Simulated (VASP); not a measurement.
A run of VASP 6.6.1 is set up as follows.

POSCAR

```
InP3
1.0
    5.2159916978      0.0000000000      0.0000000000
    0.0000000000      5.2159916978      0.0000000000
    0.0000000000      0.0000000000      5.2159916978
In P
2 6
Direct
    0.0000000000      0.0000000000      0.0000000000
    0.5000000000      0.5000000000      0.5000000000
    0.0000000000      0.5000000000      0.2500000000
    0.0000000000      0.5000000000      0.7500000000
    0.2500000000      0.0000000000      0.5000000000
    0.7500000000      0.0000000000      0.5000000000
    0.5000000000      0.7500000000      0.0000000000
    0.5000000000      0.2500000000      0.0000000000
```

Contents of INCAR.step1:

```
SYSTEM = InP3
PREC = Accurate ; ENCUT = 550
ISMEAR = 0 ; SIGMA = 0.1
LREAL = .FALSE. ; LASPH = .TRUE.
NELM = 120 ; NBANDS = 38
GGA = PE ; ALGO = Normal
EDIFF = 1E-5 ; LWAVE = .TRUE.
LCHARG = .FALSE. ; GGA_COMPAT = .FALSE.
```

The input INCAR.step2:

```
SYSTEM = InP3
PREC = Accurate ; ENCUT = 550
EDIFF = 1E-6 ; ISMEAR = 0
SIGMA = 0.1 ; LREAL = .FALSE.
LASPH = .TRUE. ; NELM = 120
ALGO = Normal ; ISIF = 2
LWAVE = .FALSE. ; LCHARG = .FALSE.
METAGGA = R2SCAN ; LMIXTAU = .TRUE.
NBANDS = 38 ; ISTART = 1
GGA_COMPAT = .FALSE.
```

File KPOINTS:

```
regular mesh
0
G
  8 8 8
  0 0 0
```

Potentials or basis: VASP PAW PBE potentials, release 64 (In_d, P).

Run with:

```console
$ cat potpaw_PBE.64/In_d/POTCAR potpaw_PBE.64/P/POTCAR > POTCAR
$ cp INCAR.step1 INCAR
$ mpirun -np 1 vasp_std > vasp.out
$ cp INCAR.step2 INCAR
$ mpirun -np 1 vasp_std > vasp.out
```

Question: What does it give for the band gap on the k mesh?

Answer: Zero (bands 28 and 29 overlap by 1.42 eV).

Question: Estimate the pressure.

Answer: 0.1 GPa.

Caveat: the PAW data sets were made with another functional, which shifts forces and pressure a little; spin-orbit coupling is left out, which moves the levels of the heavy elements.

Cost: the r2SCAN single point behind this (8 atoms in its input) took 6.9 min on one MPI rank of virtual AMD Turin. The host was shared with other jobs, which can slow a run.
